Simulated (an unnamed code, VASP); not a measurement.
**One calculation of CuRh2, two programs**

```
Cu Rh
1.0
     0.00000    2.65980    2.65980
     2.65980    0.00000    2.65980
     2.65980    2.65980    0.00000
Cu Rh
1 2
Direct
  0.00000 0.00000 0.00000
  0.25000 0.25000 0.25000
  0.75000 0.75000 0.75000
```

Alike in both runs: task relaxation of cell and atoms; functional PBE; k mesh 6 × 6 × 6; occupations gaussian, width 0.1 eV; no spin polarisation.

|  | VASP | unnamed code |
| --- | --- | --- |
| version | VASP 6.6.1 | unnamed code |
| potentials or method | VASP PAW PBE potentials, release 64 (Cu, Rh_pv), cutoff 600 eV | scalar-relativistic, plane waves, PAW |
| valence electrons in the cell | 41 | 53 |

VASP gave:

* gap on the k mesh at the Fermi level, each at its own relaxed structure (eV): none
* relaxed volume (Å³/atom): 15.36
* relaxed cell length with the largest relative difference (Å): 4.024

Task: What did the unnamed code give for the same quantities?

Result: gap on the k mesh at the Fermi level, each at its own relaxed structure (eV): none; relaxed volume (Å³/atom): 15.32; relaxed cell length with the largest relative difference (Å): 4.020.

A gap of «none» marks a metal or a gap that the smearing closes. VASP's potentials hold 41 valence electrons a cell and the unnamed code's 53, so a difference there can come from the potentials and not from the codes.

Noted on VASP's run: the volume moved by over 15 %.

Cost of the runs:

- unnamed code: 4.2 s of wall time on 1 thread of an Intel Xeon 6975P-C (Granite Rapids), started by `dft run input.yaml --threads 1 --pin off --max-ram 2560MiB --backend cpu --events-out ev --progress --plain --runs-dir out`.

Each time is that of a single run on a shared host, so it is rough. The unnamed code's time covers its whole relaxation, of 5 steps. The unnamed code was a development build.
